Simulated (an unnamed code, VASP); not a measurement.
## Two plane-wave programs on In3Sb2As

```
In Sb As
1.0
     6.00200    0.00000    0.00000
     0.00000    8.87120    0.00000
     0.00000    0.00000    3.06632
In Sb As
3 2 1
Direct
  0.00000 0.82565 0.90876
  0.00000 0.50000 0.40671
  0.00000 0.17435 0.90876
  0.50000 0.82353 0.13713
  0.50000 0.17647 0.13713
  0.50000 0.50000 0.25152
```

Alike in both runs: functional PBE; k mesh 6 × 4 × 12; occupations gaussian, width 0.1 eV; no spin polarisation.

The unnamed code relaxed the structure, and its values are those at the end. VASP's run is a single point on that final structure, the one shown.

|  | VASP | unnamed code |
| --- | --- | --- |
| version | VASP 6.6.1 | unnamed code |
| potentials or method | VASP PAW PBE potentials, release 64 (In_d, Sb, As) | scalar-relativistic, plane waves, PAW |
| plane-wave cutoff (eV) | 520 | 420 |
| valence electrons in the cell | 54 | 84 |

```csv
,VASP,unnamed code,unnamed code less VASP
gap on the k mesh at the Fermi level (eV),none,none,-
pressure (GPa),0.0,0.0,+0.02
```

A gap of «none» marks a metal or a gap that the smearing closes. VASP's potentials hold 54 valence electrons a cell and the unnamed code's 84, so a difference there can come from the potentials and not from the codes.

Neither program's run includes spin-orbit coupling.

Run times:

- unnamed code: 16 min of wall time on 1 thread of an Arm Neoverse V1, started by `dft run input.yaml --threads 1 --pin off --max-ram 2560MiB --backend cpu --events-out ev --progress --plain --runs-dir out`.

Each run was timed once on a host shared with other jobs, which can slow it. The unnamed code's time covers its whole relaxation, of 8 steps. The unnamed code was a development build.
